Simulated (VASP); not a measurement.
A run of VASP 6.6.1:

The input INCAR:

```
SYSTEM = LiPr3N2
PREC = Accurate ; ENCUT = 750
EDIFF = 1E-6 ; ISMEAR = 0
SIGMA = 0.1 ; LREAL = .FALSE.
LASPH = .TRUE. ; NELM = 200
ALGO = Normal ; ISIF = 2
LWAVE = .FALSE. ; LCHARG = .FALSE.
GGA = PE ; NBANDS = 32
GGA_COMPAT = .FALSE. ; LMAXMIX = 6
```

Contents of KPOINTS:

```
regular mesh
0
G
  6 6 6
  0 0 0
```

POSCAR

```
LiPr3N2
1.0
   -2.4541750204      2.4541750204      6.0401230365
    2.4541750204     -2.4541750204      6.0401230365
    2.4541750204      2.4541750204     -6.0401230365
Li Pr N
1 3 2
Direct
    0.0000000000      0.0000000000      0.0000000000
    0.7500000000      0.2500000000      0.5000000000
    0.2500000000      0.7500000000      0.5000000000
    0.5000000000      0.5000000000      0.0000000000
    0.6971124966      0.6971124966      0.0000000000
    0.3028875034      0.3028875034      0.0000000000
```

Potentials or basis: VASP PAW PBE potentials, release 64 (Li_sv, Pr_3, N), 4f in core.

Run with:

```bash
$ cat potpaw_PBE.64/Li_sv/POTCAR potpaw_PBE.64/Pr_3/POTCAR potpaw_PBE.64/N/POTCAR > POTCAR
$ mpirun -np 1 vasp_std > vasp.out
```

Hardware: 1 thread of Intel(R) Xeon(R) Platinum 8488C (Sapphire Rapids) (shared host).

Question: Estimate the wall time of this run.

Answer: Run time: 7.5 min on 1 thread of Intel(R) Xeon(R) Platinum 8488C (Sapphire Rapids), with other jobs on the host, peak memory 0.67 GiB. Counts: scf iterations 14, k points 30.
